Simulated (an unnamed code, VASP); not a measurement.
Two plane-wave programs on C

The input INCAR:

```
SYSTEM = C
PREC = Accurate ; ENCUT = 520
EDIFF = 1E-6 ; ISMEAR = 0
SIGMA = 0.02 ; LREAL = .FALSE.
LASPH = .TRUE. ; NELM = 80
ALGO = Normal ; ISIF = 2
LWAVE = .FALSE. ; LCHARG = .FALSE.
GGA = CA ; IBRION = 2
NSW = 60 ; EDIFFG = -0.002
```

File KPOINTS:

```
regular mesh
0
G
  12 12 12
  0 0 0
```

The input POSCAR:

```
C
1.0
    0.0000000000      1.7801381715      1.7801381715
    1.7801381715      0.0000000000      1.7801381715
    1.7801381715      1.7801381715      0.0000000000
C
2
Direct
    0.5000000000      0.5000000000      0.5000000000
    0.7500000000      0.7500000000      0.7500000000
```

Input for the unnamed code:

```yaml
crystal:
  lattice:
    - [0.0, 1.7801381715, 1.7801381715]
    - [1.7801381715, 0.0, 1.7801381715]
    - [1.7801381715, 1.7801381715, 0.0]
  atoms:
    - { symbol: C, position: [0.5, 0.5, 0.5] }
    - { symbol: C, position: [0.75, 0.75, 0.75] }
basis:
  ecutwfc: 420
kpoints:
  mp_grid: { grid: [12, 12, 12] }
hamiltonian:
  xc: lda
  pseudopotentials: { kind: paw, paw: { folder: soft_1 } }
scf:
  occupations: { method: gaussian, width: 0.02 }
output:
  forces: true
  stress: true
  eigenvalues: true
relax:
  adjacent_minimum: "off"
  f_tol: 0.002
  max_steps: 40
```

Change from the starting cell: strained cell.

Alike in both runs: task relaxation of the atoms; functional LDA; k mesh 12 × 12 × 12; occupations gaussian, width 0.02 eV; no spin polarisation.

|  | VASP | unnamed code |
| --- | --- | --- |
| version | VASP 6.6.1 | unnamed code |
| potentials or method | VASP PAW LDA potentials, release 64 (C), cutoff 520 eV | scalar-relativistic, plane waves, PAW |
| valence electrons in the cell | 8 | 8 |

|  | VASP | unnamed code | unnamed code less VASP |
| --- | --- | --- | --- |
| gap on the k mesh at the Fermi level, each at its own relaxed structure (eV) | 4.14 | 4.14 | +0.006 |

LDA's correlation is that of Perdew and Zunger in VASP and of Perdew and Wang (1992) in the unnamed code. The unnamed code's warnings: stress scf threshold loose.

Noted on VASP's run: the relaxation stopped at its first step, so nothing moved.

How long it took:

- unnamed code: 0.56 s of wall time on 2 threads of an AMD EPYC 7R43 (Zen 3), started by `dft run input.yaml --threads 2 --pin off --max-ram 6144MiB --backend cpu --events-out ev --progress --plain --runs-dir out`.

Each time is that of a single run on a host shared with other jobs, which can slow it. The unnamed code's time covers its whole relaxation. The unnamed code was a development build.
